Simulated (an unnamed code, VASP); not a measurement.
GaAs: VASP beside the unnamed code

```
CELL_PARAMETERS angstrom
-0.02361 2.81668 2.81668
2.81668 -0.02361 2.81668
2.81668 2.81668 -0.02361
ATOMIC_POSITIONS crystal
Ga 0.99943 0.99943 0.99943
As 0.25057 0.25057 0.25057
```

Change from the starting cell: strained cell.

Alike in both runs: functional r2SCAN; k mesh 9 × 9 × 9; occupations gaussian, width 0.02 eV; no spin polarisation.

The unnamed code relaxed the structure, and its values are those at the end. VASP's run is a single point on that final structure, the one shown.

|  | VASP | unnamed code |
| --- | --- | --- |
| version | VASP 6.6.1 | unnamed code |
| potentials or method | VASP PAW PBE potentials, release 64 (Ga_d, As), cutoff 550 eV | scalar-relativistic, plane waves, PAW |
| valence electrons in the cell | 18 | 28 |

The unnamed code gave:

- gap on the k mesh at the Fermi level (eV): 0.93
- least direct gap on the mesh (eV): 0.93
- pressure (GPa): 0.4

What did VASP give for the same quantities?

gap on the k mesh at the Fermi level (eV): 0.92; least direct gap on the mesh (eV): 0.92; pressure (GPa): 0.5.

VASP's potentials were made for PBE, not for r2SCAN. With one functional, cell and mesh, what is left measures potentials, basis and numerics. VASP's potentials hold 18 valence electrons a cell and the unnamed code's 28, so a difference there can come from the potentials and not from the codes. The unnamed code's warnings: stress scf threshold loose.

Time and hardware:

|  | VASP | unnamed code |
| --- | --- | --- |
| wall time | not given | 25 s |
| run on | 1 core | 4 threads |
| processor | Intel Xeon 6975P-C (Granite Rapids) | Arm Neoverse N1 |
| launch command | `mpirun -np 1 vasp_std > vasp.out` | `dft run input.yaml --threads 4 --pin off --max-ram 8192MiB --backend cpu --events-out ev --progress --plain --runs-dir out` |

Each run was timed once on a host shared with other jobs, which can slow it. The unnamed code's time covers its whole relaxation, of 4 steps. The unnamed code was a development build. These times show the scale of the cost.
